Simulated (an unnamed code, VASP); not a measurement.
Two plane-wave programs on Si16B

```
Si B
1.0
     0.00000    5.43000    5.43000
     5.43000    0.00000    5.43000
     5.43000    5.43000    0.00000
Si B
16 1
Direct
  0.00530 0.00765 0.99396
  0.12807 0.12779 0.12527
  0.00570 0.99807 0.49842
  0.12866 0.12694 0.61979
  0.00799 0.50093 0.99734
  0.12590 0.63353 0.12034
  0.00813 0.50027 0.49389
  0.12362 0.62567 0.62516
  0.50038 0.00567 0.00191
  0.63095 0.13084 0.12018
  0.50116 0.00384 0.49460
  0.63363 0.10775 0.63013
  0.49702 0.50412 0.99923
  0.63454 0.63144 0.12087
  0.49946 0.48783 0.50464
  0.63451 0.62912 0.61179
  0.67875 0.72489 0.79597
```

Alike in both runs: functional PBEsol; k mesh 2 × 2 × 2; occupations fermi-dirac, width 0.05 eV; collinear spin.

The unnamed code relaxed the structure, and its values are those at the end. VASP's run is a single point on that final structure, the one shown.

|  | VASP | unnamed code |
| --- | --- | --- |
| version | VASP 6.6.1 | unnamed code |
| potentials or method | VASP PAW PBE potentials, release 64 (Si, B) | scalar-relativistic, plane waves, PAW |
| plane-wave cutoff (eV) | 520 | 420 |
| valence electrons in the cell | 67 | 67 |

```csv
,VASP,unnamed code,unnamed code less VASP
rms of the force components (eV/Å),0.011,0.011,0.0000
net moment per atom (μB),0.00,0.00,0.000
```

VASP's potentials were made for PBE, not for PBEsol. The unnamed code's warnings: seeded moment not kept.

The k mesh is coarse, so the values compare programs but aren't converged.

Cost of the runs:

|  | unnamed code | VASP |
| --- | --- | --- |
| wall time | 76 s | not given |
| run on | 2 threads | 1 core |
| processor | Arm Neoverse V1 | AMD EPYC 7R43 (Zen 3) |
| launch command | `dft run input.yaml --threads 2 --pin off --max-ram 5120MiB --backend cpu --events-out ev --progress --plain --runs-dir out` | `mpirun -np 1 vasp_std > vasp.out` |

Each run was timed once on a shared host, so it is rough. The unnamed code's time covers its whole relaxation, of 9 steps. The unnamed code was a development build.
